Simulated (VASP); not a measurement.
# Ru (Im-3m) in VASP: a series of runs

Ru is run at these levels: LDA; tasks: relaxation of cell and atoms, single point.

Everything below comes from runs of VASP 6.6.1. Logs are shortened: lines on timing, memory, paths and dates and some standing lists are left out, and cuts for length are marked.

## (1) The cell of the first run

The structure is cubic, space group Im-3m (No. 229). The conventional cell has a = 3.000 Å, b = 3.000 Å, c = 3.000 Å, α = 90.00°, β = 90.00°, γ = 90.00°. Ru (site symmetry m-3m) has 14 Ru at 2.60 to 3.00 Å within 3.4 Å.

This isn't the form of Ru at room conditions, which is hcp.

## (2) Relaxation of cell and atoms, LDA

INCAR

```
PREC = Accurate ; ENCUT = 500
EDIFF = 1E-7 ; ISMEAR = -1
SIGMA = 0.15 ; LREAL = F
LASPH = T ; NELM = 120
ALGO = Normal ; ISIF = 3
LWAVE = F ; LCHARG = F
IBRION = 2 ; NSW = 80
EDIFFG = -0.001 ; GGA_COMPAT = F
NELMIN = 4
```

KPOINTS

```
Automatic mesh
0
Gamma
  16 16 16
```

POSCAR

```
Ru
1.0
   -1.4999789481      1.4999789481      1.4999789481
    1.4999789481     -1.4999789481      1.4999789481
    1.4999789481      1.4999789481     -1.4999789481
Ru
1
Direct
    0.0000000000      0.0000000000      0.0000000000
```

Potentials or basis: VASP PAW LDA potentials, release 64 (Ru_pv).

Launch:

```
$ cat potpaw_LDA.64/Ru_pv/POTCAR > POTCAR
$ mpirun -np 1 vasp_std > vasp.out
```

OUTCAR:

```text
PREC = Accurate
   ENCUT = 500
   EDIFF = 1E-7
   ISMEAR = -1
   LREAL = F
   LASPH = T
   NELM = 120
   ISIF = 3
   IBRION = 2
   NSW = 80
   EDIFFG = -0.001
   NELMIN = 4

 ion  position               nearest neighbor table
   1  0.000  0.000  0.000-

  LATTYP: Found a body centered cubic cell.
 ALAT       =     2.9999578962

  Lattice vectors:

 A1 = (  -1.4999789481,   1.4999789481,   1.4999789481)
 A2 = (   1.4999789481,  -1.4999789481,   1.4999789481)
 A3 = (   1.4999789481,   1.4999789481,  -1.4999789481)

Analysis of symmetry for initial positions (statically):
=====================================================================
 Subroutine PRICEL returns:
 Original cell was already a primitive cell.

 Routine SETGRP: Setting up the symmetry group for a
 body centered cubic supercell.

 Subroutine GETGRP returns: Found 48 space group operations
 (whereof 48 operations were pure point group operations)
 out of a pool of 48 trial point group operations.

The static configuration has the point symmetry O_h .

Analysis of symmetry for dynamics (positions and initial velocities):
=====================================================================
 Subroutine PRICEL returns:
 Original cell was already a primitive cell.

 Routine SETGRP: Setting up the symmetry group for a
 body centered cubic supercell.

 Subroutine GETGRP returns: Found 48 space group operations
 (whereof 48 operations were pure point group operations)
 out of a pool of 48 trial point group operations.

The dynamic configuration has the point symmetry O_h .

 Subroutine INISYM returns: Found 48 space group operations
 (whereof 48 operations are pure point group operations),
 and found     1 'primitive' translations

----------------------------------------------------------------------------------------

                                     Primitive cell

  volume of cell :      13.4994

  direct lattice vectors                    reciprocal lattice vectors
    -1.499978948  1.499978948  1.499978948     0.000000000  0.333338012  0.333338012
     1.499978948 -1.499978948  1.499978948     0.333338012  0.000000000  0.333338012
     1.499978948  1.499978948 -1.499978948     0.333338012  0.333338012  0.000000000

  length of vectors
     2.598039748  2.598039748  2.598039748     0.471411137  0.471411137  0.471411137

  position of ions in fractional coordinates (direct lattice)
     0.000000000  0.000000000  0.000000000

  ion indices of the primitive-cell ions
   primitive index   ion index
                 1           1

----------------------------------------------------------------------------------------

 KPOINTS: Automatic mesh

Automatic generation of k-mesh.
 Grid dimensions read from file:
 generate k-points for:   16   16   16

 Generating k-lattice:

  Cartesian coordinates                     Fractional coordinates (reciprocal lattice)
     0.000000000  0.020833626  0.020833626     0.062500000  0.000000000  0.000000000
     0.020833626  0.000000000  0.020833626     0.000000000  0.062500000  0.000000000
     0.020833626  0.020833626  0.000000000     0.000000000  0.000000000  0.062500000

  Length of vectors
     0.029463196  0.029463196  0.029463196

  Shift w.r.t. Gamma in fractional coordinates (k-lattice)
     0.000000000  0.000000000  0.000000000

 Subroutine IBZKPT returns following result:
 ===========================================

 Found    145 irreducible k-points:

 Following reciprocal coordinates:
            Coordinates               Weight
  0.000000  0.000000  0.000000      1.000000
  0.062500  0.000000  0.000000     12.000000
  0.125000  0.000000  0.000000     12.000000
  0.187500  0.000000  0.000000     12.000000
  0.250000  0.000000  0.000000     12.000000
  0.312500  0.000000  0.000000     12.000000
[... 16 lines left out ...]
  0.187500  0.187500  0.000000     24.000000
  0.250000  0.187500  0.000000     48.000000
 [... further k-points ...]
   k-points           NKPTS =    145   k-points in BZ     NKDIM =    145   number of bands    NBANDS=     11
   number of dos      NEDOS =    301   number of ions     NIONS =      1
   total plane-waves  NPLWV =   8000
   dimension x,y,z NGX =    20 NGY =   20 NGZ =   20
   dimension x,y,z NGXF=    40 NGYF=   40 NGZF=   40
   ions per type =               1
   NGX,Y,Z   is equivalent  to a cutoff of  12.80, 12.80, 12.80 a.u.
   NGXF,Y,Z  is equivalent  to a cutoff of  25.60, 25.60, 25.60 a.u.
 SYSTEM =  unknown system
   PREC   = accura    normal or accurate (medium, high low for compatibility)
   ISTART =      0    job   : 0-new  1-cont  2-samecut
   ICHARG =      2    charge: 1-file 2-atom 10-const
   ISPIN  =      1    spin polarized calculation?
   LNONCOLLINEAR =      F non collinear calculations
   LSORBIT =      F    spin-orbit coupling
   LASPH  =      T    aspherical Exc in radial PAW
   ENCUT  =  500.0 eV  36.75 Ry    6.06 a.u.   4.74  4.74  4.74*2*pi/ulx,y,z
   NELM   =    120;   NELMIN=  4; NELMDL= -5     # of ELM steps
   EDIFF  = 0.1E-06   stopping-criterion for ELM
   LREAL  =      F    real-space projection
   EDIFFG = -.1E-02   stopping-criterion for IOM
   NSW    =     80    number of steps for IOM
   IBRION =      2    ionic relax: 0-MD 1-quasi-New 2-CG
   NFREE  =      1    steps in history (QN), initial steepest desc. (CG)
   ISIF   =      3    stress and relaxation
   ISYM   =      2    0-nonsym 1-usesym 2-fastsym
   POTIM  = 0.5000    time-step for ionic-motion
   TEBEG  =    0.0;   TEEND  =   0.0 temperature during run
   PSTRESS=    0.0 pullay stress
   NELECT =      14.0000    total number of electrons
   NUPDOWN=      -1.0000    fix difference up-down
   EMIN   =  10.00;   EMAX   =-10.00  energy-range for DOS
   EFERMI =   0.00;   METHOD = LEGACY
   ISMEAR =    -1;   SIGMA  =   0.15  broadening in eV -4-tet -1-fermi 0-gaus
   EFERMI_NEDOS =   21; number of points for ismear=-14 and -15
   IALGO  =     38    algorithm
   IMIX   =      4    mixing-type and parameters
     AMIX     =   0.40;   BMIX     =  1.00
     AMIX_MAG =   1.60;   BMIX_MAG =  1.00
  volume/ion in A,a.u.               =      13.50        91.10
  Fermi-wavevector in a.u.,A,eV,Ry     =   1.657088  3.131443 37.360809  2.745942
  Thomas-Fermi vector in A             =   2.744901
   LORBIT       =      0    0 simple, 1 ext, 2 COOP (PROOUT), +10 PAW based schemes
   GGA     = CA    functional components
   LHFCALC =     F    Hartree Fock is set to
   AEXX    =    0.0000 exact exchange contribution
   IVDW    =     0    specifies the selected vdW correction
   LEPSILON=     F    determine dielectric tensor
   LRPA    =     F    only Hartree local field effects (RPA)
 conjugate gradient relaxation of ions
 non-spin polarized calculation
  energy-cutoff  :      500.00
  volume of cell :       13.50
 maximum number of plane-waves:       370
   NGX =  9   NGY =  9   NGZ =  9

--------------------------------------- Ionic step        1  -------------------------------------------

 number of electron      13.9999994 magnetization

 Free energy of the ion-electron system (eV)
  ---------------------------------------------------
  ext. energy  EPLUGINS =         0.00000000
  ---------------------------------------------------
  free energy    TOTEN  =       -10.08493947 eV

  energy without entropy =       -9.94918426  energy(sigma->0) =      -10.01706186

------------------------ aborting loop because EDIFF is reached ----------------------------------------

  FORCE on cell =-STRESS in cart. coord.  units (eV):
  Direction    XX          YY          ZZ          XY          YZ          ZX
  --------------------------------------------------------------------------------------
  -------------------------------------------------------------------------------------
  Total        0.1684083      0.1684083      0.1684083     -0.0000000     -0.0000000     -0.0000000
  in kB       19.9875085     19.9875085     19.9875085     -0.0000000     -0.0000000     -0.0000000
  external PRESSURE =      19.9875085 kB  Pullay stress =       0.0000000 kB
[... 55 lines left out ...]
  energy  without entropy=       -9.9399610748  energy(sigma->0) =      -10.01046638

--------------------------------------- Ionic step        3  -------------------------------------------

 number of electron      13.9999994 magnetization

 Free energy of the ion-electron system (eV)
  ---------------------------------------------------
  ext. energy  EPLUGINS =         0.00000000
  ---------------------------------------------------
  free energy    TOTEN  =       -10.08544879 eV

  energy without entropy =       -9.94838546  energy(sigma->0) =      -10.01691712

 E-fermi :  12.8542     XC(G=0): -14.3700

 val. band max:       12.8489261643   @ k =   0.1250   0.0625   0.0000
 cond. band min:      12.8581481568   @ k =   0.2500   0.2500   0.0625
 fundamental gap:      0.0092219925
 Fermi energy:        12.8541884530

 k-point     1 :       0.0000    0.0000    0.0000
  band No.  band energies     occupation
      1     -29.5085      2.00000
      2     -29.5085      2.00000
      3     -29.5085      2.00000
      4       4.6551      2.00000
      5       9.9170      2.00000
      6       9.9170      2.00000
      7       9.9170      2.00000
      8      12.7511      1.33066
      9      12.7511      1.33066
     10      22.9191      0.00000
     11      29.9735      0.00000
[... 309 lines left out ...]
 k-point    24 :       0.2500    0.1875    0.0000
  band No.  band energies     occupation
      1     -30.3706      2.00000
      2     -29.8662      2.00000
      3     -29.6023      2.00000
      4       7.5497      2.00000
      5       8.6292      2.00000
      6       9.8734      2.00000
      7      12.2485      1.96535
      8      13.3817      0.05769
      9      15.8886      0.00000
     10      22.9179      0.00000
     11      26.4585      0.00000

 [... further k-points ...]

------------------------ aborting loop because EDIFF is reached ----------------------------------------

  FORCE on cell =-STRESS in cart. coord.  units (eV):
  Direction    XX          YY          ZZ          XY          YZ          ZX
  --------------------------------------------------------------------------------------
  -------------------------------------------------------------------------------------
  Total       -0.0007393     -0.0007393     -0.0007393     -0.0000000     -0.0000000     -0.0000000
  in kB       -0.0872072     -0.0872072     -0.0872072     -0.0000000     -0.0000000     -0.0000000
  external PRESSURE =      -0.0872072 kB  Pullay stress =       0.0000000 kB
[... 16 lines left out ...]
  FREE ENERGIE OF THE ION-ELECTRON SYSTEM (eV)
  ---------------------------------------------------
  free  energy   TOTEN  =       -10.0854487890 eV

  energy  without entropy=       -9.9483854592  energy(sigma->0) =      -10.01691712

 reached required accuracy - stopping structural energy minimisation
```

Run time: 36 s. Hardware: 1 thread of Intel Xeon (Emerald Rapids), shared host; peak memory 0.14 GiB.

Results:

```yaml
Free_energy: -10.0854 eV
Relaxed_volume: 13.58 Å³/atom
Relaxed_cell: a = 2.603 Å, b = 2.603 Å, c = 2.603 Å, α = 109.47°, β = 109.47°, γ = 109.47°
Space_group_after_relaxing_to_0.1_Å: Im-3m (No. 229)
Energy_gained_by_relaxing: 0.5 meV/atom
Ionic_steps: 3
Pressure_after_relaxing: 0.0 GPa
Band_gap_on_the_k_mesh: zero (bands 7 and 8 overlap by 3.69 eV)
```

The path:
| step | energy change (eV) | largest force (eV/Å) | pressure (GPa) | volume (Å³) |
| --- | --- | --- | --- | --- |
| 1 | 0.0000 | 0.0000 | 2.00 | 13.50 |
| 2 | 0.0040 | 0.0000 | -5.65 | 13.83 |
| 3 | -0.0005 | 0.0000 | -0.01 | 13.58 |

Final structure:
```
Ru
1.0
    -1.50304    1.50304    1.50304
     1.50304   -1.50304    1.50304
     1.50304    1.50304   -1.50304
Ru
1
Direct
  0.00000 0.00000 0.00000
```

## (3) Single point, LDA

This run uses another cell than the first one, of 13.55 Å³/atom.

INCAR

```
SYSTEM = Ru
ALGO = Normal ; EDIFF = 1E-6
ENCUT = 500 ; GGA = CA
GGA_COMPAT = .False. ; ISIF = 2
ISMEAR = -1 ; LASPH = .True.
LCHARG = .True. ; LELF = .True.
LREAL = .False. ; LVHAR = .True.
LWAVE = .False. ; NBANDS = 13
NELM = 120 ; PREC = Accurate
SIGMA = 0.15
```

KPOINTS

```
k-points
0
Gamma
  16 16 16
  0 0 0
```

POSCAR

```
Ru
1.0
   -1.5018087768      1.5018087768      1.5018087768
    1.5018087768     -1.5018087768      1.5018087768
    1.5018087768      1.5018087768     -1.5018087768
Ru
1
Direct
    0.0000000000      0.0000000000      0.0000000000
```

Potentials or basis: VASP PAW LDA potentials, release 64 (Ru_pv).

Launch:

```
$ cat potpaw_LDA.64/Ru_pv/POTCAR > POTCAR
$ mpirun -np 1 vasp_std > vasp.out
```

Wall time 19 s (1 thread of Intel Xeon 8481C, shared host); peak memory 0.13 GiB.

It converged, with:

```yaml
Free_energy: -10.0854 eV
Pressure: 0.8 GPa
Band_gap_on_the_k_mesh: zero (bands 7 and 8 overlap by 3.71 eV)
```

Levels at points of the mesh, in eV from the Fermi level:
| k point | band 5 | band 6 | band 7 | band 8 | band 9 | band 10 |
| --- | --- | --- | --- | --- | --- | --- |
| (0.00, 0.00, 0.00) | -2.95 | -2.95 | -2.95 | -0.10 | -0.10 | 10.06 |
| (0.50, 0.00, 0.00) | -4.79 | -0.12 | 0.39 | 1.20 | 2.58 | 10.05 |
| (0.50, 0.50, 0.50) | -6.57 | 1.93 | 1.93 | 1.93 | 9.43 | 9.43 |
